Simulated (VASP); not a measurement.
# InGa3P4 (Pmm2) in VASP: a series of runs

Aim: see how the results for InGa3P4 move with the level of theory and the settings. Levels: r2SCAN, PBEsol. Tasks: single point.

Program: VASP 6.6.1. These are calculated values, not measurements. Logs are shortened: lines on timing, memory, paths and dates and some standing lists are left out, and cuts for length are marked.

### 1 The cell of the first run

Symmetry: Pmm2, No. 25, orthorhombic system. The conventional cell has a = 4.156 Å, b = 7.648 Å, c = 5.878 Å, α = 90.00°, β = 90.00°, γ = 90.00°. In (site symmetry mm2) has 4 P at 2.57 to 2.60 Å within 3.4 Å. Within 3.2 Å of P (site symmetry m) lie 3 Ga at 2.39 to 2.49 Å and 1 In at 2.57 Å. Within 3.2 Å of P (site symmetry mm2) lie 4 Ga at 2.42 to 2.51 Å. P (site symmetry mm2) has 2 Ga at 2.39 Å and 2 In at 2.60 Å within 3.2 Å. Ga (site symmetry mm2) has 4 P at 2.39 to 2.51 Å within 3.2 Å. Ga (site symmetry m) has 4 P at 2.39 to 2.49 Å within 3.2 Å.

### 2 Single point, r2SCAN

The input, POSCAR:

```
InGa3P4
1.0
    2.9390050000     -2.9390050000      0.0000000000
    0.0000000000      0.0000000000      5.8780100000
   -5.4076260000     -5.4076260000      0.0000000000
In P Ga
1 4 3
Direct
    0.0000000000      0.9909690000      0.0136040000
    0.0000000000      0.2640870000      0.7517620000
    0.0000000000      0.2640870000      0.2754480000
    0.5000000000      0.7619970000      0.5135990000
    0.5000000000      0.7253610000      0.0136020000
    0.0000000000      0.0008040000      0.5136050000
    0.5000000000      0.4963480000      0.7550370000
    0.5000000000      0.4963470000      0.2721630000
```

The input, INCAR.step1:

```
  PREC = Accurate
  ENCUT = 440
  ISMEAR = -1
  SIGMA = 0.05
  LREAL = F
  LASPH = T
  NELM = 120
  NBANDS = 46
  GGA = PE
  ALGO = Normal
  EDIFF = 1E-5
  LWAVE = T
  LCHARG = F
  GGA_COMPAT = F
```

The input, INCAR.step2:

```
  PREC = Accurate
  ENCUT = 440
  EDIFF = 1E-6
  ISMEAR = -1
  SIGMA = 0.05
  LREAL = F
  LASPH = T
  NELM = 120
  ALGO = Normal
  ISIF = 2
  LWAVE = F
  LCHARG = T
  METAGGA = R2SCAN
  LMIXTAU = T
  LELF = T
  LVHAR = T
  NBANDS = 46
  ISTART = 1
  GGA_COMPAT = F
```

The input, KPOINTS:

```
Automatic mesh
0
Gamma
  4 3 2
```

Potentials or basis: VASP PAW PBE potentials, release 64 (In_d, P, Ga_d).

Started as:

```
$ cat potpaw_PBE.64/In_d/POTCAR potpaw_PBE.64/P/POTCAR potpaw_PBE.64/Ga_d/POTCAR > POTCAR
$ cp INCAR.step1 INCAR
$ mpirun -np 1 vasp_std > vasp.out
$ cp INCAR.step2 INCAR
$ mpirun -np 1 vasp_std > vasp.out
```

OUTCAR:

```text
PREC = Accurate
   ENCUT = 440
   EDIFF = 1E-6
   ISMEAR = -1
   LREAL = F
   LASPH = T
   NELM = 120
   ISIF = 2
   METAGGA = R2SCAN
   ISTART = 1

 ion  position               nearest neighbor table
   1  0.000  0.991  0.014-   2 2.57   3 2.57   5 2.60   5 2.60
   2  0.000  0.264  0.752-   6 2.39   7 2.49   7 2.49   1 2.57
   3  0.000  0.264  0.275-   6 2.39   8 2.49   8 2.49   1 2.57
   4  0.500  0.762  0.514-   8 2.42   7 2.42   6 2.51   6 2.51
   5  0.500  0.725  0.014-   8 2.39   7 2.39   1 2.60   1 2.60
   6  0.000  0.001  0.514-   2 2.39   3 2.39   4 2.51   4 2.51
   7  0.500  0.496  0.755-   5 2.39   4 2.42   2 2.49   2 2.49
   8  0.500  0.496  0.272-   5 2.39   4 2.42   3 2.49   3 2.49

  LATTYP: Found a simple orthorhombic cell.
 ALAT       =     4.1563807309
 B/A-ratio  =     1.4142135624
 C/A-ratio  =     1.8399512760

  Lattice vectors:

 A1 = (   2.9390050000,  -2.9390050000,   0.0000000000)
 A2 = (   0.0000000000,   0.0000000000,   5.8780100000)
 A3 = (  -5.4076260000,  -5.4076260000,   0.0000000000)

Analysis of symmetry for initial positions (statically):
=====================================================================
 Subroutine PRICEL returns:
 Original cell was already a primitive cell.

 Routine SETGRP: Setting up the symmetry group for a
 simple orthorhombic supercell.

 Subroutine GETGRP returns: Found  2 space group operations
 (whereof  2 operations were pure point group operations)
 out of a pool of  8 trial point group operations.

The static configuration has the point symmetry C_1h.

Analysis of symmetry for dynamics (positions and initial velocities):
=====================================================================
 Subroutine PRICEL returns:
 Original cell was already a primitive cell.

 Routine SETGRP: Setting up the symmetry group for a
 simple orthorhombic supercell.

 Subroutine GETGRP returns: Found  2 space group operations
 (whereof  2 operations were pure point group operations)
 out of a pool of  8 trial point group operations.

The dynamic configuration has the point symmetry C_1h.

 Subroutine INISYM returns: Found  2 space group operations
 (whereof  2 operations are pure point group operations),
 and found     1 'primitive' translations

----------------------------------------------------------------------------------------

                                     Primitive cell

  volume of cell :     186.8389

  direct lattice vectors                    reciprocal lattice vectors
     2.939005000 -2.939005000  0.000000000     0.170125604 -0.170125604  0.000000000
     0.000000000  0.000000000  5.878010000     0.000000000  0.000000000  0.170125604
    -5.407626000 -5.407626000  0.000000000    -0.092462016 -0.092462016  0.000000000

  length of vectors
     4.156380731  5.878010000  7.647538029     0.240593936  0.170125604  0.130761037

  position of ions in fractional coordinates (direct lattice)
     0.000000000  0.990969000  0.013604000
     0.000000000  0.264087000  0.751762000
     0.000000000  0.264087000  0.275448000
     0.500000000  0.761997000  0.513599000
     0.500000000  0.725361000  0.013602000
     0.000000000  0.000804000  0.513605000
     0.500000000  0.496348000  0.755037000
     0.500000000  0.496347000  0.272163000

  ion indices of the primitive-cell ions
   primitive index   ion index
                 1           1
                 2           2
                 3           3
                 4           4
                 5           5
                 6           6
                 7           7
                 8           8

----------------------------------------------------------------------------------------

 KPOINTS: Automatic mesh

Automatic generation of k-mesh.
 Grid dimensions read from file:
 generate k-points for:    4    3    2

 Generating k-lattice:

  Cartesian coordinates                     Fractional coordinates (reciprocal lattice)
     0.042531401 -0.042531401  0.000000000     0.250000000  0.000000000  0.000000000
     0.000000000  0.000000000  0.056708535     0.000000000  0.333333333  0.000000000
    -0.046231008 -0.046231008  0.000000000     0.000000000  0.000000000  0.500000000

  Length of vectors
     0.060148484  0.056708535  0.065380518

  Shift w.r.t. Gamma in fractional coordinates (k-lattice)
     0.000000000  0.000000000  0.000000000

 Subroutine IBZKPT returns following result:
 ===========================================

 Found     12 irreducible k-points:

 Following reciprocal coordinates:
            Coordinates               Weight
  0.000000  0.000000  0.000000      1.000000
  0.250000  0.000000  0.000000      2.000000
  0.500000  0.000000  0.000000      1.000000
  0.000000  0.333333  0.000000      2.000000
  0.250000  0.333333  0.000000      4.000000
  0.500000  0.333333  0.000000      2.000000
  0.000000  0.000000  0.500000      1.000000
  0.250000  0.000000  0.500000      2.000000
  0.500000  0.000000  0.500000      1.000000
  0.000000  0.333333  0.500000      2.000000
  0.250000  0.333333  0.500000      4.000000
  0.500000  0.333333  0.500000      2.000000
   k-points           NKPTS =     12   k-points in BZ     NKDIM =     12   number of bands    NBANDS=     46
   number of dos      NEDOS =    301   number of ions     NIONS =      8
   total plane-waves  NPLWV =  60480
   dimension x,y,z NGX =    28 NGY =   40 NGZ =   54
   dimension x,y,z NGXF=    56 NGYF=   80 NGZF=  108
   ions per type =               1   4   3
   NGX,Y,Z   is equivalent  to a cutoff of  11.20, 11.31, 11.74 a.u.
   NGXF,Y,Z  is equivalent  to a cutoff of  22.40, 22.63, 23.48 a.u.
 SYSTEM =  unknown system
   PREC   = accura    normal or accurate (medium, high low for compatibility)
   ISTART =      1    job   : 0-new  1-cont  2-samecut
   ICHARG =      0    charge: 1-file 2-atom 10-const
   ISPIN  =      1    spin polarized calculation?
   LNONCOLLINEAR =      F non collinear calculations
   LSORBIT =      F    spin-orbit coupling
   LASPH  =      T    aspherical Exc in radial PAW
   ENCUT  =  440.0 eV  32.34 Ry    5.69 a.u.   7.11 10.05 13.08*2*pi/ulx,y,z
   NELM   =    120;   NELMIN=  2; NELMDL=  0     # of ELM steps
   EDIFF  = 0.1E-05   stopping-criterion for ELM
   LREAL  =      F    real-space projection
   EDIFFG = 0.1E-04   stopping-criterion for IOM
   NSW    =      0    number of steps for IOM
   IBRION =     -1    ionic relax: 0-MD 1-quasi-New 2-CG
   NFREE  =      0    steps in history (QN), initial steepest desc. (CG)
   ISIF   =      2    stress and relaxation
   ISYM   =      2    0-nonsym 1-usesym 2-fastsym
   POTIM  = 0.5000    time-step for ionic-motion
   TEBEG  =    0.0;   TEEND  =   0.0 temperature during run
   PSTRESS=    0.0 pullay stress
   NELECT =      72.0000    total number of electrons
   NUPDOWN=      -1.0000    fix difference up-down
   EMIN   =  10.00;   EMAX   =-10.00  energy-range for DOS
   EFERMI =   0.00;   METHOD = LEGACY
   ISMEAR =    -1;   SIGMA  =   0.05  broadening in eV -4-tet -1-fermi 0-gaus
   EFERMI_NEDOS =   21; number of points for ismear=-14 and -15
   IALGO  =     38    algorithm
   IMIX   =      4    mixing-type and parameters
     AMIX     =   0.40;   BMIX     =  1.00
     AMIX_MAG =   1.60;   BMIX_MAG =  1.00
  volume/ion in A,a.u.               =      23.35       157.61
  Fermi-wavevector in a.u.,A,eV,Ry     =   1.191324  2.251276 19.310108  1.419253
  Thomas-Fermi vector in A             =   2.327388
   LORBIT       =      0    0 simple, 1 ext, 2 COOP (PROOUT), +10 PAW based schemes
   METAGGA = R2SCAN    functional components
   LHFCALC =     F    Hartree Fock is set to
   AEXX    =    0.0000 exact exchange contribution
   IVDW    =     0    specifies the selected vdW correction
   LEPSILON=     F    determine dielectric tensor
   LRPA    =     F    only Hartree local field effects (RPA)
 non-spin polarized calculation
  energy-cutoff  :      440.00
  volume of cell :      186.84
 maximum number of plane-waves:      3940
   NGX = 15   NGY = 21   NGZ = 27

 number of electron      71.9999971 magnetization

 Free energy of the ion-electron system (eV)
  ---------------------------------------------------
  ext. energy  EPLUGINS =         0.00000000
  ---------------------------------------------------
  free energy    TOTEN  =       -95.78768670 eV

  energy without entropy =      -95.78761398  energy(sigma->0) =      -95.78765034

 E-fermi :   4.5318     XC(G=0):  -9.9602

 val. band max:        4.1904511738   @ k =   0.0000   0.0000   0.0000
 cond. band min:       4.8720036705   @ k =   0.0000   0.0000   0.0000
 fundamental gap:      0.6815524967
 Fermi energy:         4.5318391456

 k-point     1 :       0.0000    0.0000    0.0000
  band No.  band energies     occupation
      1     -11.1885      2.00000
      2     -11.1837      2.00000
      3     -11.1527      2.00000
      4     -11.1144      2.00000
      5     -11.1029      2.00000
      6     -11.0961      2.00000
[... 38 lines left out ...]
     45       9.1610      0.00000
     46       9.2257      0.00000

 k-point     2 :       0.2500    0.0000    0.0000
  band No.  band energies     occupation
      1     -11.1907      2.00000
      2     -11.1757      2.00000
      3     -11.1668      2.00000
      4     -11.1215      2.00000
      5     -11.1107      2.00000
      6     -11.0860      2.00000
[... 38 lines left out ...]
     45       8.9825      0.00000
     46       9.2177      0.00000

 k-point     3 :       0.5000    0.0000    0.0000
  band No.  band energies     occupation
      1     -11.1980      2.00000
      2     -11.1805      2.00000
      3     -11.1533      2.00000
      4     -11.1489      2.00000
      5     -11.1076      2.00000
      6     -11.0742      2.00000
[... 38 lines left out ...]
     45       9.9917      0.00000
     46      10.0542      0.00000

 k-point     4 :       0.0000    0.3333    0.0000
  band No.  band energies     occupation
      1     -11.1877      2.00000
      2     -11.1763      2.00000
      3     -11.1540      2.00000
      4     -11.1100      2.00000
      5     -11.1094      2.00000
      6     -11.0971      2.00000
[... 332 lines left out ...]
     45       9.0033      0.00000
     46       9.0434      0.00000

 k-point    11 :       0.2500    0.3333    0.5000
  band No.  band energies     occupation
      1     -11.1740      2.00000
      2     -11.1733      2.00000
      3     -11.1500      2.00000
      4     -11.1426      2.00000
      5     -11.1035      2.00000
      6     -11.0929      2.00000
[... 38 lines left out ...]
     45       9.3364      0.00000
     46       9.4405      0.00000

 k-point    12 :       0.5000    0.3333    0.5000
  band No.  band energies     occupation
      1     -11.1735      2.00000
      2     -11.1674      2.00000
      3     -11.1665      2.00000
      4     -11.1512      2.00000
      5     -11.1008      2.00000
      6     -11.0859      2.00000
[... 38 lines left out ...]
     45       9.9820      0.00000
     46      10.2025      0.00000

------------------------ aborting loop because EDIFF is reached ----------------------------------------

  FORCE on cell =-STRESS in cart. coord.  units (eV):
  Direction    XX          YY          ZZ          XY          YZ          ZX
  --------------------------------------------------------------------------------------
  -------------------------------------------------------------------------------------
  Total       -4.7012962     -4.7012962     -9.3273219      5.8754328     -0.0000991     -0.0000998
  in kB      -40.3144656    -40.3144656    -79.9834734     50.3828995     -0.0008495     -0.0008560
  external PRESSURE =     -53.5374682 kB  Pullay stress =       0.0000000 kB

 VOLUME and BASIS-vectors are now :
 -----------------------------------------------------------------------------
  energy-cutoff  :      440.00
  volume of cell :      186.84
      direct lattice vectors                 reciprocal lattice vectors
     2.939005000 -2.939005000  0.000000000     0.170125604 -0.170125604  0.000000000
     0.000000000  0.000000000  5.878010000     0.000000000  0.000000000  0.170125604
    -5.407626000 -5.407626000  0.000000000    -0.092462016 -0.092462016  0.000000000

 POSITION                                       TOTAL-FORCE (eV/Angst)
 -----------------------------------------------------------------------------------
     -0.07357     -0.07357      5.82493        -0.000496     -0.000496     -0.000649
     -4.06525     -4.06525      1.55231        -0.004220     -0.004220     -0.001590
     -1.48952     -1.48952      1.55231         0.002893      0.002893     -0.001533
     -1.30785     -4.24685      4.47903        -0.000757     -0.000757     -0.010052
      1.39595     -1.54306      4.26368        -0.000601     -0.000601     -0.066564
     -2.77738     -2.77738      0.00473         0.001719      0.001719      0.038232
     -2.61346     -5.55246      2.91754        -0.021109     -0.021109      0.021335
     -0.00225     -2.94126      2.91753         0.022573      0.022573      0.020821
 -----------------------------------------------------------------------------------
    total drift:                                0.005552      0.005552     -0.015512

  FREE ENERGIE OF THE ION-ELECTRON SYSTEM (eV)
  ---------------------------------------------------
  free  energy   TOTEN  =       -95.7876866996 eV

  energy  without entropy=      -95.7876139795  energy(sigma->0) =      -95.78765034
```

Run time: 5.1 min. Hardware: 1 thread of Intel Xeon 8481C, shared host; peak memory 0.29 GiB.

What came out:

```yaml
Free_energy: -95.7877 eV
Pressure: -5.4 GPa
Largest_force: 0.067 eV/Å
Band_gap_on_the_k_mesh: 0.68 eV
```

Forces on the atoms (eV/Å):
```
In   0.000  0.000 -0.001
P   -0.004 -0.004 -0.002
P    0.003  0.003 -0.002
P   -0.001 -0.001 -0.010
P   -0.001 -0.001 -0.067
Ga   0.002  0.002  0.038
Ga  -0.021 -0.021  0.021
Ga   0.023  0.023  0.021
```

Levels at points of the mesh, in eV from the valence-band top:
```tsv
k point	band 32	band 33	band 34	band 35	band 36	band 37	band 38	band 39	band 40	band 41
(0.00, 0.00, 0.00)	-1.66	-1.40	-0.64	-0.53	0.00	0.68	1.30	2.29	2.64	2.89
(0.50, 0.00, 0.00)	-2.85	-2.83	-2.76	-1.17	-0.75	1.59	1.63	1.65	1.83	3.33
(0.00, 0.00, 0.50)	-2.47	-1.57	-1.48	-0.84	-0.58	1.53	1.66	1.74	2.42	3.53
(0.50, 0.00, 0.50)	-2.96	-2.76	-2.65	-2.49	-2.25	2.45	2.83	2.83	2.92	3.22
```

Caveat: the cell stands under tension; semilocal functionals underestimate gaps, and a narrow one can read as zero; the PAW data sets were made with another functional, which shifts forces and pressure a little; spin-orbit coupling is left out, which moves the levels of the heavy elements.

### 3 Single point, PBEsol

The input, INCAR:

```
  PREC = Accurate
  ENCUT = 400
  EDIFF = 1E-6
  ISMEAR = -1
  SIGMA = 0.05
  LREAL = False
  LASPH = True
  NELM = 120
  ALGO = Normal
  ISIF = 2
  LWAVE = False
  LCHARG = False
  GGA = PS
  NBANDS = 46
  GGA_COMPAT = False
```

The input, KPOINTS:

```
Automatic mesh
0
Gamma
  6 4 3
```

Edit POSCAR of step 2 so:

```diff
@@ -4,3 +4,3 @@
     0.0000000000      0.0000000000      5.8780100000
-   -5.4076260000     -5.4076260000      0.0000000000
+   -5.4076263083     -5.4076263083      0.0000000000
 In P Ga
```

Potentials or basis: VASP PAW PBE potentials, release 64 (In_d, P, Ga_d).

Started as:

```
$ cat potpaw_PBE.64/In_d/POTCAR potpaw_PBE.64/P/POTCAR potpaw_PBE.64/Ga_d/POTCAR > POTCAR
$ mpirun -np 1 vasp_std > vasp.out
```

Run time: 2.4 min. Hardware: 1 thread of Intel Xeon 8481C, shared host; peak memory 0.31 GiB.

The run converged. Its results:

```yaml
Free_energy: -38.1828 eV
Pressure: -5.8 GPa
Largest_force: 0.011 eV/Å
Band_gap_on_the_k_mesh: 0.22 eV
```

Forces in eV/Å, atoms in the order of the input:
```
In   0.000  0.000 -0.003
P    0.003  0.003 -0.002
P   -0.003 -0.003 -0.002
P    0.000  0.000  0.000
P    0.000  0.000 -0.010
Ga   0.000  0.000 -0.003
Ga  -0.002 -0.002  0.011
Ga   0.003  0.003  0.010
```

Stress tensor (GPa, compression positive):
```
-4.78  4.58  0.00
 4.58 -4.78  0.00
 0.00  0.00 -7.87
```

Levels at points of the mesh, in eV from the valence-band top:
| k point | band 33 | band 34 | band 35 | band 36 | band 37 | band 38 | band 39 | band 40 |
| --- | --- | --- | --- | --- | --- | --- | --- | --- |
| (0.00, 0.00, 0.00) | -1.35 | -0.63 | -0.50 | 0.00 | 0.22 | 0.97 | 1.93 | 2.22 |
| (0.50, 0.00, 0.00) | -2.74 | -2.68 | -1.13 | -0.73 | 1.24 | 1.28 | 1.30 | 1.50 |
| (0.00, 0.50, 0.00) | -1.56 | -1.43 | -1.18 | -1.02 | 0.46 | 0.64 | 1.70 | 1.99 |
| (0.50, 0.50, 0.00) | -1.43 | -1.42 | -1.07 | -0.67 | 1.04 | 1.21 | 3.58 | 3.65 |

Caveat: the cell stands under tension; semilocal functionals underestimate gaps, and a narrow one can read as zero; the PAW data sets were made with another functional, which shifts forces and pressure a little; spin-orbit coupling is left out, which moves the levels of the heavy elements. A k mesh can miss the band edges.
